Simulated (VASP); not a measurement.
Be5Te2: single point with PBE

Crystal: Be5Te2.

```
CELL_PARAMETERS angstrom
5.07252 0.00000 0.00000
0.00000 4.90719 0.00000
0.00000 0.00000 6.46377
ATOMIC_POSITIONS crystal
Be 0.00000 0.00000 0.35374
Be 0.00000 0.00000 0.64626
Be 0.50000 0.50000 0.50000
Be 0.50000 0.00000 0.00000
Be 0.00000 0.50000 0.00000
Te 0.50000 0.00000 0.50000
Te 0.00000 0.00000 0.00000
```

The cell was generated, and may not be a known phase.

```
Program             : VASP 6.6.1
Task                : single point
Functional          : PBE
Potentials or basis : VASP PAW PBE potentials, release 64 (Be, Te)
Cutoff              : 600 eV
k mesh              : 4 × 4 × 3
Occupations         : gaussian, width 0.2 eV
Spin                : no spin polarisation
```

```
Pressure               : 0.2 GPa
Band gap on the k mesh : zero (bands 11 and 12 overlap by 1.58 eV)
```

Forces on the atoms (eV/Å):
```
Be   0.000  0.000 -0.002
Be   0.000  0.000  0.002
Be   0.000  0.000  0.000
Be   0.000  0.000  0.000
Be   0.000  0.000  0.000
Te   0.000  0.000  0.000
Te   0.000  0.000  0.000
```

Stress tensor (GPa, compression positive):
```
-0.01  0.00  0.00
 0.00  0.09  0.00
 0.00  0.00  0.59
```

Levels at points of the mesh, in eV from the Fermi level:
```
           k point  band 7  band 8  band 9  band 10  band 11  band 12  band 13  band 14  band 15  band 16
(0.00, 0.00, 0.00)   -3.99   -2.97   -2.85    -1.96    -1.31    -0.08     1.23     1.58     1.96     2.28
(0.50, 0.00, 0.00)   -4.47   -4.32   -1.07    -0.85     0.90     1.46     1.68     1.82     1.94     2.35
(0.00, 0.50, 0.00)   -3.80   -2.77   -2.57    -1.22    -0.89     0.60     0.93     1.45     1.92     1.94
(0.50, 0.50, 0.00)   -5.54   -4.03   -1.00    -0.83    -0.09     0.84     1.73     1.86     1.96     2.85
```

Wall time 110 s on 1 thread of Intel(R) Xeon(R) Processor (Emerald Rapids) (shared host), peak memory 0.31 GiB.

Caveat: spin-orbit coupling is left out, which moves the levels of the heavy elements.
